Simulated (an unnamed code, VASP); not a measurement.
**Ba2Ir in VASP and in the unnamed code**

```
CELL_PARAMETERS angstrom
5.40300 0.00000 0.00000
-2.70150 4.67913 0.00000
0.00000 0.00000 3.32502
ATOMIC_POSITIONS crystal
Ba 0.33333 0.66667 0.50000
Ba 0.66667 0.33333 0.50000
Ir 0.00000 0.00000 0.00000
```

Alike in both runs: functional PBE; k mesh 6 × 6 × 6; occupations gaussian, width 0.1 eV; no spin polarisation.

The unnamed code relaxed the structure, and its values are those at the end. VASP's run is a single point on that final structure, the one shown.

|  | VASP | unnamed code |
| --- | --- | --- |
| version | VASP 6.6.1 | unnamed code |
| potentials or method | VASP PAW PBE potentials, release 64 (Ba_sv, Ir) | scalar-relativistic, plane waves, PAW |
| plane-wave cutoff (eV) | 520 | 420 |
| valence electrons in the cell | 29 | 37 |

The unnamed code gave:

| Item | Value |
| --- | --- |
| gap on the k mesh at the Fermi level (eV) | none |
| pressure (GPa) | -0.2 |

**Question.** Which values does VASP return?

**Answer.** gap on the k mesh at the Fermi level (eV): none; pressure (GPa): 2.0.

A gap of «none» marks a metal or a gap that the smearing closes. VASP's potentials hold 29 valence electrons a cell and the unnamed code's 37, so a difference there can come from the potentials and not from the codes.

Spin-orbit coupling is off throughout.

Run times:

- unnamed code: 10 s of wall time on 1 thread of an Arm Neoverse V2, started by `dft run input.yaml --threads 1 --pin off --max-ram 2560MiB --backend cpu --events-out ev --progress --plain --runs-dir out`.

Each run was timed once on a shared host, so it is rough. The unnamed code's time covers its whole relaxation, of 3 steps. The unnamed code was a development build. These times show the scale of the cost.
